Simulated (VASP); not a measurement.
# Ag (I4/mmm) in VASP: further runs

Runs on Ag. Level: PBE. Tasks: single point.

Program: VASP 6.6.1. These are calculated values, not measurements. Logs are shortened: lines on timing, memory, paths and dates and some standing lists are left out, and cuts for length are marked.

**1. The cell of the first run**

Symmetry: I4/mmm, No. 139, tetragonal system. The conventional cell has a = 2.846 Å, b = 2.846 Å, c = 4.209 Å, α = 90.00°, β = 90.00°, γ = 90.00°. Within 3.7 Å of Ag (site symmetry 4/mmm) lie 12 Ag at 2.85 to 2.91 Å.

**2. Single point, PBE (strain -0.015 along x and y, +0.030 along z)**

INCAR reads:

```
  PREC = Accurate
  ENCUT = 520
  EDIFF = 1E-7
  ISMEAR = 0
  SIGMA = 0.15
  LREAL = False
  LASPH = True
  NELM = 60
  ALGO = Normal
  ISIF = 2
  LWAVE = False
  LCHARG = False
  GGA = PE
  NBANDS = 12
```

KPOINTS reads:

```
Automatic mesh
0
Gamma
  20 20 20
```

POSCAR reads:

```
Ag
1.0
    0.0000000000      2.0124535000      2.1043930000
    2.0124535000      0.0000000000      2.1043930000
    2.0124535000      2.0124535000      0.0000000000
Ag
1
Direct
    0.0000000000      0.0000000000      0.0000000000
```

Potentials or basis: VASP PAW PBE potentials, release 64 (Ag).

Command:

```
$ cat potpaw_PBE.64/Ag/POTCAR > POTCAR
$ mpirun -np 1 vasp_std > vasp.out
```

OUTCAR:

```text
PREC = Accurate
   ENCUT = 520
   EDIFF = 1E-7
   ISMEAR = 0
   LREAL = False
   LASPH = True
   NELM = 60
   ISIF = 2
   GGA = PE

 ion  position               nearest neighbor table
   1  0.000  0.000  0.000-

  LATTYP: Found a body centered tetragonal cell.
 ALAT       =     2.8460390333
 C/A-ratio  =     1.4788223038

  Lattice vectors:

 A1 = (  -2.0124535000,   0.0000000000,   2.1043930000)
 A2 = (   2.0124535000,   0.0000000000,   2.1043930000)
 A3 = (   0.0000000000,   2.0124535000,  -2.1043930000)

Analysis of symmetry for initial positions (statically):
=====================================================================
 Subroutine PRICEL returns:
 Original cell was already a primitive cell.

 Routine SETGRP: Setting up the symmetry group for a
 body centered tetragonal supercell.

 Subroutine GETGRP returns: Found 16 space group operations
 (whereof 16 operations were pure point group operations)
 out of a pool of 16 trial point group operations.

The static configuration has the point symmetry D_4h.

Analysis of symmetry for dynamics (positions and initial velocities):
=====================================================================
 Subroutine PRICEL returns:
 Original cell was already a primitive cell.

 Routine SETGRP: Setting up the symmetry group for a
 body centered tetragonal supercell.

 Subroutine GETGRP returns: Found 16 space group operations
 (whereof 16 operations were pure point group operations)
 out of a pool of 16 trial point group operations.

The dynamic configuration has the point symmetry D_4h.

 Subroutine INISYM returns: Found 16 space group operations
 (whereof 16 operations are pure point group operations),
 and found     1 'primitive' translations

----------------------------------------------------------------------------------------

                                     Primitive cell

  volume of cell :      17.0455

  direct lattice vectors                    reciprocal lattice vectors
     0.000000000  2.012453500  2.104393000    -0.248452946  0.248452946  0.237598205
     2.012453500  0.000000000  2.104393000     0.248452946 -0.248452946  0.237598205
     2.012453500  2.012453500  0.000000000     0.248452946  0.248452946 -0.237598205

  length of vectors
     2.911775917  2.911775917  2.846039033     0.424158743  0.424158743  0.424158743

  position of ions in fractional coordinates (direct lattice)
     0.000000000  0.000000000  0.000000000

  ion indices of the primitive-cell ions
   primitive index   ion index
                 1           1

----------------------------------------------------------------------------------------

 KPOINTS: Automatic mesh

Automatic generation of k-mesh.
 Grid dimensions read from file:
 generate k-points for:   20   20   20

 Generating k-lattice:

  Cartesian coordinates                     Fractional coordinates (reciprocal lattice)
    -0.012422647  0.012422647  0.011879910     0.050000000  0.000000000  0.000000000
     0.012422647 -0.012422647  0.011879910     0.000000000  0.050000000  0.000000000
     0.012422647  0.012422647 -0.011879910    -0.000000000 -0.000000000  0.050000000

  Length of vectors
     0.021207937  0.021207937  0.021207937

  Shift w.r.t. Gamma in fractional coordinates (k-lattice)
     0.000000000  0.000000000  0.000000000

 Subroutine IBZKPT returns following result:
 ===========================================

 Found    641 irreducible k-points:

 Following reciprocal coordinates:
            Coordinates               Weight
  0.000000  0.000000  0.000000      1.000000
  0.050000 -0.000000  0.000000      8.000000
  0.100000 -0.000000  0.000000      8.000000
  0.150000  0.000000  0.000000      8.000000
  0.200000 -0.000000  0.000000      8.000000
  0.250000 -0.000000  0.000000      8.000000
[... 16 lines left out ...]
 -0.400000  0.050000  0.000000      8.000000
 -0.350000  0.050000  0.000000      8.000000
 [... further k-points ...]
   k-points           NKPTS =    641   k-points in BZ     NKDIM =    641   number of bands    NBANDS=     12
   number of dos      NEDOS =    301   number of ions     NIONS =      1
   total plane-waves  NPLWV =  13824
   dimension x,y,z NGX =    24 NGY =   24 NGZ =   24
   dimension x,y,z NGXF=    48 NGYF=   48 NGZF=   48
   ions per type =               1
   NGX,Y,Z   is equivalent  to a cutoff of  13.70, 13.70, 14.02 a.u.
   NGXF,Y,Z  is equivalent  to a cutoff of  27.41, 27.41, 28.04 a.u.
 SYSTEM =  unknown system
   PREC   = accura    normal or accurate (medium, high low for compatibility)
   ISTART =      0    job   : 0-new  1-cont  2-samecut
   ICHARG =      2    charge: 1-file 2-atom 10-const
   ISPIN  =      1    spin polarized calculation?
   LNONCOLLINEAR =      F non collinear calculations
   LSORBIT =      F    spin-orbit coupling
   LASPH  =      T    aspherical Exc in radial PAW
   ENCUT  =  520.0 eV  38.22 Ry    6.18 a.u.   5.41  5.41  5.29*2*pi/ulx,y,z
   NELM   =     60;   NELMIN=  2; NELMDL= -5     # of ELM steps
   EDIFF  = 0.1E-06   stopping-criterion for ELM
   LREAL  =      F    real-space projection
   EDIFFG = 0.1E-05   stopping-criterion for IOM
   NSW    =      0    number of steps for IOM
   IBRION =     -1    ionic relax: 0-MD 1-quasi-New 2-CG
   NFREE  =      0    steps in history (QN), initial steepest desc. (CG)
   ISIF   =      2    stress and relaxation
   ISYM   =      2    0-nonsym 1-usesym 2-fastsym
   POTIM  = 0.5000    time-step for ionic-motion
   TEBEG  =    0.0;   TEEND  =   0.0 temperature during run
   PSTRESS=    0.0 pullay stress
   NELECT =      11.0000    total number of electrons
   NUPDOWN=      -1.0000    fix difference up-down
   EMIN   =  10.00;   EMAX   =-10.00  energy-range for DOS
   EFERMI =   0.00;   METHOD = LEGACY
   ISMEAR =     0;   SIGMA  =   0.15  broadening in eV -4-tet -1-fermi 0-gaus
   EFERMI_NEDOS =   21; number of points for ismear=-14 and -15
   IALGO  =     38    algorithm
   IMIX   =      4    mixing-type and parameters
     AMIX     =   0.40;   BMIX     =  1.00
     AMIX_MAG =   1.60;   BMIX_MAG =  1.00
  volume/ion in A,a.u.               =      17.05       115.03
  Fermi-wavevector in a.u.,A,eV,Ry     =   1.414717  2.673427 27.231025  2.001424
  Thomas-Fermi vector in A             =   2.536230
   LORBIT       =      0    0 simple, 1 ext, 2 COOP (PROOUT), +10 PAW based schemes
   GGA     = PE    functional components
   LHFCALC =     F    Hartree Fock is set to
   AEXX    =    0.0000 exact exchange contribution
   IVDW    =     0    specifies the selected vdW correction
   LEPSILON=     F    determine dielectric tensor
   LRPA    =     F    only Hartree local field effects (RPA)
 non-spin polarized calculation
 Gauss-broadening in eV      SIGMA  =   0.15
  energy-cutoff  :      520.00
  volume of cell :       17.05
 maximum number of plane-waves:       479
 NGX is ok and might be reduce to    24

 number of electron      10.9999998 magnetization

 Free energy of the ion-electron system (eV)
  ---------------------------------------------------
  ext. energy  EPLUGINS =         0.00000000
  ---------------------------------------------------
  free energy    TOTEN  =        -2.70728645 eV

  energy without entropy =       -2.70499234  energy(sigma->0) =       -2.70613940

 E-fermi :   8.4568     XC(G=0): -12.2112

 val. band max:        8.4372542674   @ k =  -0.3500   0.1500   0.1000
 cond. band min:       8.4791651777   @ k =   0.5000   0.1000   0.0000
 fundamental gap:      0.0419109103
 Fermi energy:         8.4567680066

 k-point     1 :       0.0000    0.0000    0.0000
  band No.  band energies     occupation
      1       0.6648      2.00000
      2       3.4385      2.00000
      3       3.7278      2.00000
      4       3.7278      2.00000
      5       4.5051      2.00000
      6       4.8050      2.00000
      7      24.4896      0.00000
      8      27.6501      0.00000
      9      28.2403      0.00000
     10      28.2403      0.00000
     11      32.8395      0.00000
     12      33.8303      0.00000

 k-point     2 :       0.0500   -0.0000    0.0000
  band No.  band energies     occupation
      1       0.7434      2.00000
      2       3.4496      2.00000
      3       3.7202      2.00000
      4       3.7494      2.00000
      5       4.4999      2.00000
      6       4.7932      2.00000
      7      24.5085      0.00000
      8      27.2606      0.00000
      9      27.9612      0.00000
     10      28.2721      0.00000
     11      32.9481      0.00000
     12      33.7957      0.00000

 k-point     3 :       0.1000   -0.0000    0.0000
  band No.  band energies     occupation
      1       0.9724      2.00000
      2       3.4686      2.00000
      3       3.7129      2.00000
      4       3.8082      2.00000
      5       4.4929      2.00000
      6       4.7641      2.00000
      7      24.3843      0.00000
      8      26.0301      0.00000
      9      27.9745      0.00000
     10      28.3529      0.00000
     11      32.1403      0.00000
     12      33.5581      0.00000
[... 286 lines left out ...]
 k-point    23 :      -0.4000    0.0500    0.0000
  band No.  band energies     occupation
      1       2.1230      2.00000
      2       3.4984      2.00000
      3       3.7978      2.00000
      4       5.2439      2.00000
      5       5.2451      2.00000
      6       7.1615      2.00000
      7      13.5572      0.00000
      8      23.4149      0.00000
      9      25.7329      0.00000
     10      27.3856      0.00000
     11      31.2310      0.00000
     12      31.7725      0.00000

 k-point    24 :      -0.3500    0.0500    0.0000
  band No.  band energies     occupation
      1       2.1773      2.00000
      2       3.5547      2.00000
      3       3.8485      2.00000
      4       4.9948      2.00000
      5       5.0855      2.00000
      6       6.1834      2.00000
      7      15.1946      0.00000
      8      23.6437      0.00000
      9      26.0642      0.00000
     10      28.0952      0.00000
     11      31.1722      0.00000
     12      31.6358      0.00000

 [... further k-points ...]

------------------------ aborting loop because EDIFF is reached ----------------------------------------

  FORCE on cell =-STRESS in cart. coord.  units (eV):
  Direction    XX          YY          ZZ          XY          YZ          ZX
  --------------------------------------------------------------------------------------
  -------------------------------------------------------------------------------------
  Total        0.5704252      0.5704252      0.3450534      0.0000000     -0.0000000     -0.0000000
  in kB       53.6167851     53.6167851     32.4330923      0.0000000     -0.0000000     -0.0000000
  external PRESSURE =      46.5555541 kB  Pullay stress =       0.0000000 kB

 VOLUME and BASIS-vectors are now :
 -----------------------------------------------------------------------------
  energy-cutoff  :      520.00
  volume of cell :       17.05
      direct lattice vectors                 reciprocal lattice vectors
     0.000000000  2.012453500  2.104393000    -0.248452946  0.248452946  0.237598205
     2.012453500  0.000000000  2.104393000     0.248452946 -0.248452946  0.237598205
     2.012453500  2.012453500  0.000000000     0.248452946  0.248452946 -0.237598205

 POSITION                                       TOTAL-FORCE (eV/Angst)
 -----------------------------------------------------------------------------------
      0.00000      0.00000      0.00000         0.000000      0.000000      0.000000
 -----------------------------------------------------------------------------------
    total drift:                               -0.000000      0.000000     -0.000000

  FREE ENERGIE OF THE ION-ELECTRON SYSTEM (eV)
  ---------------------------------------------------
  free  energy   TOTEN  =        -2.7072864498 eV

  energy  without entropy=       -2.7049923402  energy(sigma->0) =       -2.70613940
```

It took 39 s on 1 thread of Intel Xeon 6975P-C (Granite Rapids), shared host; peak memory 0.24 GiB.

Results:

- Free energy: -2.7073 eV
- Pressure: 4.7 GPa
- Band gap on the k mesh: zero (an odd number of electrons rules out a gap without spin polarisation)

Caveat: the cell differs from its parent crystal (strain -0.015 along x and y, +0.030 along z); the cell stands under pressure.

**3. Single point, PBE (strain +0.000 along x and y, +0.015 along z)**

INCAR reads:

```
SYSTEM = Ag
  ALGO = Normal
  EDIFF = 1E-6
  ENCUT = 520
  GGA = PE
  ISIF = 2
  ISMEAR = 0
  LASPH = .True.
  LCHARG = .False.
  LREAL = .False.
  LWAVE = .False.
  NBANDS = 12
  NELM = 60
  PREC = Accurate
  SIGMA = 0.15
```

KPOINTS reads:

```
k-points
0
Gamma
  20 20 20
  0 0 0
```

POSCAR reads:

```
Ag
1.0
    0.0000000000      2.0431000000      2.0737465000
    2.0431000000      0.0000000000      2.0737465000
    2.0431000000      2.0431000000      0.0000000000
Ag
1
Direct
    0.0000000000      0.0000000000      0.0000000000
```

Potentials or basis: VASP PAW PBE potentials, release 64 (Ag).

Command:

```
$ cat potpaw_PBE.64/Ag/POTCAR > POTCAR
$ mpirun -np 1 vasp_std > vasp.out
```

It took 35 s on 1 thread of Intel Xeon 6975P-C (Granite Rapids), shared host; peak memory 0.25 GiB.

It converged, with:

```
Free energy            : -2.7165 eV
Pressure               : 2.8 GPa
Band gap on the k mesh : zero (an odd number of electrons rules out a gap without spin polarisation)
```

Stress tensor (GPa, compression positive):
```
3.04 0.00 0.00
0.00 3.04 0.00
0.00 0.00 2.44
```

Levels at points of the mesh, in eV from the Fermi level:
| k point | band 3 | band 4 | band 5 | band 6 | band 7 | band 8 | band 9 | band 10 |
| --- | --- | --- | --- | --- | --- | --- | --- | --- |
| (0.00, 0.00, 0.00) | -4.73 | -4.73 | -3.80 | -3.71 | 15.98 | 19.34 | 19.53 | 19.53 |
| (0.50, 0.00, 0.00) | -4.74 | -3.00 | -2.96 | -0.37 | 3.51 | 15.20 | 17.55 | 17.88 |
| (0.50, 0.50, 0.00) | -3.01 | -2.78 | -2.78 | 1.44 | 6.37 | 10.76 | 10.76 | 17.16 |
| (0.50, 0.00, 0.50) | -3.01 | -2.81 | -2.74 | 1.70 | 6.74 | 10.48 | 10.50 | 16.91 |

Caveat: the cell differs from its parent crystal (strain +0.000 along x and y, +0.015 along z).

(Part 1 of 2 ends here.)

The gap in the log of VASP goes by the Fermi energy; the results here count the filled bands.